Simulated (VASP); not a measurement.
Input of a VASP 6.6.1 run:

File INCAR:

```
SYSTEM = AgC2
ALGO = Normal
EDIFF = 1E-6
ENCUT = 520
GGA = PE
ISIF = 2
ISMEAR = 0
LASPH = .TRUE.
LCHARG = .TRUE.
LELF = .TRUE.
LREAL = .FALSE.
LVHAR = .TRUE.
LWAVE = .FALSE.
NBANDS = 28
NELM = 60
PREC = Accurate
SIGMA = 0.2
```

File KPOINTS:

```
k-points
0
G
  8 6 8
  0 0 0
```

Contents of POSCAR:

```
AgC2
1.0
    1.2724337512     -2.2040119872     -0.0117908022
   -3.7004251799     -2.1372798349      0.0824706098
    0.1370221439      1.4997496900     -8.7887928722
Ag C
2 4
Direct
    0.5156659485      0.5177638691      0.0730738096
   -0.0473582997     -0.0153596016     -0.0622917646
    0.7593640878      0.5837409538      0.5002232428
    0.2595179312      0.0839013278      0.5004636549
    0.2594546491      0.7494224676      0.5003802190
    0.7594558030      0.2492310233      0.5003510783
```

Potentials or basis: VASP PAW PBE potentials, release 64 (Ag, C).

Command:

```bash
$ cat potpaw_PBE.64/Ag/POTCAR potpaw_PBE.64/C/POTCAR > POTCAR
$ mpirun -np 1 vasp_std > vasp.out
```

(1) Predict the largest force.

(2) Predict the band gap on the k mesh.

(3) Estimate the pressure.

Results:

(1) 0.016 eV/Å.

(2) zero (bands 19 and 20 overlap by 4.43 eV).

(3) 0.1 GPa.

Time and hardware: the PBE single point behind this (6 atoms in its input) needed 10 min (wall time) on one MPI rank of Intel Xeon 8481C. The host was shared, so the time is rough.
